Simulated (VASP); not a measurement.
Runs of VASP 6.6.1 on AlAs. The structure is cubic, space group F-43m (No. 216). The conventional cell has a = 5.678 Å, b = 5.678 Å, c = 5.678 Å, α = 90.00°, β = 90.00°, γ = 90.00°. Al (site symmetry -43m) has 4 As at 2.46 Å within 3.2 Å. As (site symmetry -43m) has 4 Al at 2.46 Å within 3.2 Å. 

```tsv
level	potentials or basis	k mesh	cutoff (eV)	grid for exact exchange (PRECFOCK)	share of exact exchange	screening parameter	gap on the mesh (eV)	pressure (GPa)
LDA	VASP PAW LDA potentials, release 64 (Al, As)	2 × 2 × 2	500	-	-	-	(a)	3.4
r2SCAN	VASP PAW PBE potentials, release 64 (Al, As)	4 × 4 × 4	550	-	-	-	1.78	0.2
HSE06	VASP PAW PBE potentials, release 64 (Al, As)	4 × 4 × 4	400	Normal	0.25	0.2079 1/Å	(b)	0.2
PBEsol	VASP PAW PBE potentials, release 64 (Al, As)	4 × 4 × 4	500	-	-	-	1.30	(c)
PBE	VASP PAW PBE potentials, release 64 (Al, As)	8 × 8 × 8	500	-	-	-	1.45	2.1
PBE	VASP PAW PBE potentials, release 64 (Al, As)	6 × 6 × 6	500	-	-	-	1.45	2.1
PBE	VASP PAW PBE potentials, release 64 (Al, As)	4 × 4 × 4	500	-	-	-	1.43	2.4
```

Alike in all rows: task single point; no spin polarisation; cell as given; smearing gaussian 0.01 eV.

**Question.** Fill in the values left out.

**Answer.** (a) 1.05; (b) 2.11; (c) 0.4.

Caveats: some runs use coarse meshes; the PAW data sets were made with another functional, which shifts forces and pressure a little (at least some runs).

A k mesh can miss the band edges, and the runs leave out spin-orbit coupling on As.

Wall times with 2 atoms in the input: LDA single point, 3.7 s; PBEsol single point, 6.9 s; PBE single point (3 runs), 5.6 to 14 s each; r2SCAN single point, 23 s; HSE06 single point, 1.8 min. They ran on one MPI rank of Intel Xeon 6975P-C (Granite Rapids). Launch command: `mpirun -np 1 vasp_std > vasp.out`. This isn't a like-for-like benchmark. The hosts were shared with other jobs, which can slow a run.
